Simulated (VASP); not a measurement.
# BN (Pnma) in VASP: dielectric tensor with PBEsol

Aim: the dielectric tensor of BN with PBEsol.

Everything below comes from runs of VASP 6.6.1. Logs are shortened: lines on timing, memory, paths and dates and some standing lists are left out, and cuts for length are marked.

## (1) The cell of the first run

It takes space group Pnma (No. 62, orthorhombic). The conventional cell has a = 4.880 Å, b = 2.591 Å, c = 4.292 Å, α = 90.00°, β = 90.00°, γ = 90.00°. B (site symmetry m) has 4 N at 1.51 to 1.65 Å within 2.0 Å. N (site symmetry m) has 4 B at 1.51 to 1.65 Å within 2.0 Å.

## (2) Dielectric tensor, PBEsol

INCAR reads:

```
ALGO = Normal
EDIFF = 1E-8
ENCUT = 520
GGA = PS
ISIF = 2
ISMEAR = 0
LASPH = True
LCHARG = False
LEPSILON = True
LREAL = False
LWAVE = False
NELM = 80
PREC = Accurate
SIGMA = 0.01
```

KPOINTS reads:

```
k-points
0
Gamma
  4 8 6
```

POSCAR reads:

```
BN
1.0
    4.8800890000      0.0000000000      0.0000000000
    0.0000000000      2.5914640000      0.0000000000
    0.0000000000      0.0000000000      4.2920490000
B N
4 4
Direct
    0.6595870000      0.7500000000      0.0929040000
    0.8404130000      0.2500000000      0.5929040000
    0.1595870000      0.7500000000      0.4070960000
    0.3404130000      0.2500000000      0.9070960000
    0.8211300000      0.7500000000      0.3935140000
    0.1788700000      0.2500000000      0.6064860000
    0.6788700000      0.2500000000      0.8935140000
    0.3211300000      0.7500000000      0.1064860000
```

Potentials or basis: VASP PAW PBE potentials, release 64 (B, N).

Launch:

```bash
> cat potpaw_PBE.64/B/POTCAR potpaw_PBE.64/N/POTCAR > POTCAR
> mpirun -np 1 vasp_std > vasp.out
```

OUTCAR:

```text
EDIFF = 1E-8
   ENCUT = 520
   GGA = PS
   ISIF = 2
   ISMEAR = 0
   LASPH = True
   LEPSILON = True
   LREAL = False
   NELM = 80
   PREC = Accurate

 ion  position               nearest neighbor table
   1  0.660  0.750  0.093-   5 1.51   7 1.56   7 1.56   8 1.65
   2  0.840  0.250  0.593-   7 1.51   5 1.56   5 1.56   6 1.65
   3  0.160  0.750  0.407-   8 1.51   6 1.56   6 1.56   5 1.65
   4  0.340  0.250  0.907-   6 1.51   8 1.56   8 1.56   7 1.65
   5  0.821  0.750  0.394-   1 1.51   2 1.56   2 1.56   3 1.65
   6  0.179  0.250  0.606-   4 1.51   3 1.56   3 1.56   2 1.65
   7  0.679  0.250  0.894-   2 1.51   1 1.56   1 1.56   4 1.65
   8  0.321  0.750  0.106-   3 1.51   4 1.56   4 1.56   1 1.65

  LATTYP: Found a simple orthorhombic cell.
 ALAT       =     2.5914640000
 B/A-ratio  =     1.6562255929
 C/A-ratio  =     1.8831398005

  Lattice vectors:

 A1 = (   0.0000000000,   2.5914640000,   0.0000000000)
 A2 = (   0.0000000000,   0.0000000000,   4.2920490000)
 A3 = (   4.8800890000,   0.0000000000,   0.0000000000)

Analysis of symmetry for initial positions (statically):
=====================================================================
 Subroutine PRICEL returns:
 Original cell was already a primitive cell.

 Routine SETGRP: Setting up the symmetry group for a
 simple orthorhombic supercell.

 Subroutine GETGRP returns: Found  8 space group operations
 (whereof  2 operations were pure point group operations)
 out of a pool of  8 trial point group operations.

The static configuration has the point symmetry S_2 .
 The point group associated with its full space group is D_2h.

Analysis of symmetry for dynamics (positions and initial velocities):
=====================================================================
 Subroutine PRICEL returns:
 Original cell was already a primitive cell.

 Routine SETGRP: Setting up the symmetry group for a
 simple orthorhombic supercell.

 Subroutine GETGRP returns: Found  8 space group operations
 (whereof  2 operations were pure point group operations)
 out of a pool of  8 trial point group operations.

The dynamic configuration has the point symmetry S_2 .
 The point group associated with its full space group is D_2h.

 Subroutine INISYM returns: Found  8 space group operations
 (whereof  2 operations are pure point group operations),
 and found     1 'primitive' translations

----------------------------------------------------------------------------------------

                                     Primitive cell

  volume of cell :      54.2797

  direct lattice vectors                    reciprocal lattice vectors
     4.880089000  0.000000000  0.000000000     0.204914296  0.000000000  0.000000000
     0.000000000  2.591464000  0.000000000     0.000000000  0.385882266  0.000000000
     0.000000000  0.000000000  4.292049000     0.000000000  0.000000000  0.232988952

  length of vectors
     4.880089000  2.591464000  4.292049000     0.204914296  0.385882266  0.232988952

  position of ions in fractional coordinates (direct lattice)
     0.659587000  0.750000000  0.092904000
     0.840413000  0.250000000  0.592904000
     0.159587000  0.750000000  0.407096000
     0.340413000  0.250000000  0.907096000
     0.821130000  0.750000000  0.393514000
     0.178870000  0.250000000  0.606486000
     0.678870000  0.250000000  0.893514000
     0.321130000  0.750000000  0.106486000

  ion indices of the primitive-cell ions
   primitive index   ion index
                 1           1
                 2           2
                 3           3
                 4           4
                 5           5
[... 116 lines left out ...]

 E-fermi :   5.6809     XC(G=0): -12.0273

 val. band max:        5.5632315528   @ k =   0.0000   0.0000   0.0000
 cond. band min:      11.1877283854   @ k =   0.2500   0.0000   0.3333
 fundamental gap:      5.6244968326
 Fermi energy:         5.6808881928

 k-point     1 :       0.0000    0.0000    0.0000
  band No.  band energies     occupation
      1     -14.0653      2.00000
      2     -11.4750      2.00000
      3     -10.4490      2.00000
      4      -8.6770      2.00000
      5      -3.2722      2.00000
      6      -2.6465      2.00000
[... 565 lines left out ...]
     20      14.7308      0.00000
     21      15.8053      0.00000

 [... further k-points ...]

  FORCE on cell =-STRESS in cart. coord.  units (eV):
  Direction    XX          YY          ZZ          XY          YZ          ZX
  --------------------------------------------------------------------------------------
  -------------------------------------------------------------------------------------
  Total       -1.5022113     -1.5712148     -1.3805558      0.0000000      0.0000000      0.0000000
  in kB      -44.3408495    -46.3776289    -40.7499366      0.0000000      0.0000000      0.0000000
  external PRESSURE =     -43.8228050 kB  Pullay stress =       0.0000000 kB

 VOLUME and BASIS-vectors are now :
 -----------------------------------------------------------------------------
  energy-cutoff  :      520.00
  volume of cell :       54.28
      direct lattice vectors                 reciprocal lattice vectors
     4.880089000  0.000000000  0.000000000     0.204914296  0.000000000  0.000000000
     0.000000000  2.591464000  0.000000000     0.000000000  0.385882266  0.000000000
     0.000000000  0.000000000  4.292049000     0.000000000  0.000000000  0.232988952

 POSITION                                       TOTAL-FORCE (eV/Angst)
 -----------------------------------------------------------------------------------
      3.21884      1.94360      0.39875        -0.006014      0.000000      0.000379
      4.10129      0.64787      2.54477         0.006014      0.000000      0.000379
      0.77880      1.94360      1.74728        -0.006014      0.000000     -0.000379
      1.66125      0.64787      3.89330         0.006014      0.000000     -0.000379
      4.00719      1.94360      1.68898         0.033372      0.000000     -0.052821
      0.87290      0.64787      2.60307        -0.033372     -0.000000      0.052821
      3.31295      0.64787      3.83501        -0.033372     -0.000000     -0.052821
      1.56714      1.94360      0.45704         0.033372      0.000000      0.052821
 -----------------------------------------------------------------------------------
    total drift:                                0.000000      0.000000     -0.000000

  FREE ENERGIE OF THE ION-ELECTRON SYSTEM (eV)
  ---------------------------------------------------
  free  energy   TOTEN  =       -71.6002758160 eV

  energy  without entropy=      -71.6002758160  energy(sigma->0) =      -71.60027582

 HEAD OF MICROSCOPIC STATIC DIELECTRIC TENSOR (INDEPENDENT PARTICLE, excluding Hartree and local field effects)
 ------------------------------------------------------
           4.814103     0.000000     0.000000
           0.000000     4.471505     0.000000
           0.000000    -0.000000     4.368274
 ------------------------------------------------------

 Free energy of the ion-electron system (eV)
  ---------------------------------------------------
  ---------------------------------------------------
  free energy    TOTEN  =        -0.57180283 eV

  energy without entropy =       -0.57180283

------------------------ aborting loop because EDIFF is reached ----------------------------------------

--------------------------------------- Ionic step        2  -------------------------------------------

------------------------ aborting loop because EDIFF is reached ----------------------------------------

--------------------------------------- Ionic step        3  -------------------------------------------

 Free energy of the ion-electron system (eV)
  ---------------------------------------------------
  ---------------------------------------------------
  free energy    TOTEN  =        -0.51061048 eV

  energy without entropy =       -0.51061048

------------------------ aborting loop because EDIFF is reached ----------------------------------------

 PIEZOELECTRIC TENSOR FIELD DIRECTION 3  (e Angst)
 -----------------------------------------------------------------------------
     0.00011  0.00000  0.00000           (  0.00001  0.00000  0.00000)
     0.00000  0.00001  0.00000           (  0.00000  0.00000  0.00000)
     0.00000  0.00000  0.00100           (  0.00000  0.00000  0.00001)

 PIEZOELECTRIC TENSOR FIELD DIRECTION 3  (C/m^2)
 -----------------------------------------------------------------------------
     0.00003  0.00000  0.00000
     0.00000  0.00000  0.00000
     0.00000  0.00000  0.00030

 MACROSCOPIC STATIC DIELECTRIC TENSOR (including local field effects in DFT)
 ------------------------------------------------------
           4.526726     0.000000     0.000000
           0.000000     4.344372     0.000000
           0.000000     0.000000     4.194324
 ------------------------------------------------------

 PIEZOELECTRIC TENSOR (including local field effects)  for field in x, y, z        (e  Angst)
          XX          YY          ZZ          XY          YZ          ZX
  --------------------------------------------------------------------------------
  x     0.00000     0.00000     0.00000     0.00000     0.00000     0.00000
  y     0.00000     0.00000     0.00000     0.00000     0.00000     0.00000
  z     0.00000     0.00000     0.00000     0.00000     0.00000     0.00000

 PIEZOELECTRIC TENSOR (including local field effects)  for field in x, y, z        (C/m^2)
          XX          YY          ZZ          XY          YZ          ZX
  --------------------------------------------------------------------------------
  x     0.00000     0.00000     0.00000     0.00000     0.00000     0.00000
  y     0.00000     0.00000     0.00000     0.00000     0.00000     0.00000
  z     0.00000     0.00000     0.00000     0.00000     0.00000     0.00000

 BORN EFFECTIVE CHARGES (including local field effects) (in |e|, cummulative output)
 ---------------------------------------------------------------------------------
 ion    1
    1     2.06223     0.00000     0.63868
    2     0.00000     1.97191     0.00000
    3     0.41055     0.00000     1.87656
 ion    2
    1     2.06223     0.00000    -0.63868
    2     0.00000     1.97191     0.00000
    3    -0.41055     0.00000     1.87656
 ion    3
    1     2.06223     0.00000    -0.63868
    2     0.00000     1.97191     0.00000
    3    -0.41055     0.00000     1.87656
 ion    4
    1     2.06223     0.00000     0.63868
    2     0.00000     1.97191     0.00000
    3     0.41055     0.00000     1.87656
 ion    5
    1    -2.06223     0.00000    -0.37325
    2     0.00000    -1.97191     0.00000
    3    -0.37030     0.00000    -1.87656
 ion    6
    1    -2.06223     0.00000    -0.37325
    2     0.00000    -1.97191     0.00000
    3    -0.37030     0.00000    -1.87656
 ion    7
    1    -2.06223     0.00000     0.37325
    2     0.00000    -1.97191     0.00000
    3     0.37030     0.00000    -1.87656
 ion    8
    1    -2.06223     0.00000     0.37325
    2     0.00000    -1.97191     0.00000
    3     0.37030     0.00000    -1.87656
```

Run time: 5.8 min. Hardware: 1 thread of Intel Xeon 8259CL, shared host; peak memory 0.3 GiB.

What came out:

```
Band gap on the k mesh                  : 5.62 eV (least direct gap 6.09 eV)
Electronic dielectric tensor (diagonal) : 4.53, 4.34, 4.19
Born charges (mean of the diagonal)     : B +1.97; N -1.97 e
```

Electronic dielectric tensor:
```
4.53 0.00 0.00
0.00 4.34 0.00
0.00 0.00 4.19
```

Born effective charge tensors (e):
atom 1, B
```
2.06 0.00 0.64
0.00 1.97 0.00
0.41 0.00 1.88
```
atom 2, B
```
 2.06  0.00 -0.64
 0.00  1.97  0.00
-0.41  0.00  1.88
```
atom 3, B
```
 2.06  0.00 -0.64
 0.00  1.97  0.00
-0.41  0.00  1.88
```
atom 4, B
```
2.06 0.00 0.64
0.00 1.97 0.00
0.41 0.00 1.88
```
atom 5, N
```
-2.06  0.00 -0.37
 0.00 -1.97  0.00
-0.37  0.00 -1.88
```
atom 6, N
```
-2.06  0.00 -0.37
 0.00 -1.97  0.00
-0.37  0.00 -1.88
```
atom 7, N
```
-2.06  0.00  0.37
 0.00 -1.97  0.00
 0.37  0.00 -1.88
```
atom 8, N
```
-2.06  0.00  0.37
 0.00 -1.97  0.00
 0.37  0.00 -1.88
```

Caveat: the PAW data sets were made with another functional, which shifts forces and pressure a little.
